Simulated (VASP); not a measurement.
Input of a VASP 6.6.1 run:

File INCAR:

```
ALGO = Normal
EDIFF = 1E-6
ENCUT = 500
GGA = PE
GGA_COMPAT = F
ISIF = 2
ISMEAR = 0
LASPH = T
LCHARG = T
LELF = T
LMAXMIX = 6
LREAL = F
LVHAR = T
LWAVE = F
NBANDS = 18
NELM = 200
PREC = Accurate
SIGMA = 0.05
```

Contents of KPOINTS:

```
k-points
0
Gamma
  8 8 8
```

File POSCAR:

```
AcS2
1.0
    0.0000000000      3.4783944610      3.4783944610
    3.4783944610      0.0000000000      3.4783944610
    3.4783944610      3.4783944610      0.0000000000
Ac S
1 2
Direct
    0.0000000000      0.0000000000      0.0000000000
    0.2500000000      0.2500000000      0.2500000000
    0.7500000000      0.7500000000      0.7500000000
```

Potentials or basis: VASP PAW PBE potentials, release 64 (Ac, S).

Run with:

```sh
$ cat potpaw_PBE.64/Ac/POTCAR potpaw_PBE.64/S/POTCAR > POTCAR
$ mpirun -np 1 vasp_std > vasp.out
```

(1) Predict the band gap on the k mesh.

(2) What does it give for the pressure?

Results:

(1) zero (an odd number of electrons rules out a gap without spin polarisation).

(2) 2.3 GPa.

Caveat: spin-orbit coupling is left out, which moves the levels of the heavy elements; an odd number of electrons without spin polarisation forces a metal; a magnetic or distorted state may lie lower.

The PBE single point behind this (3 atoms in its input) needed 89 s of wall time on one MPI rank of Intel Xeon 8259CL. The host was shared with other jobs, which can slow a run.
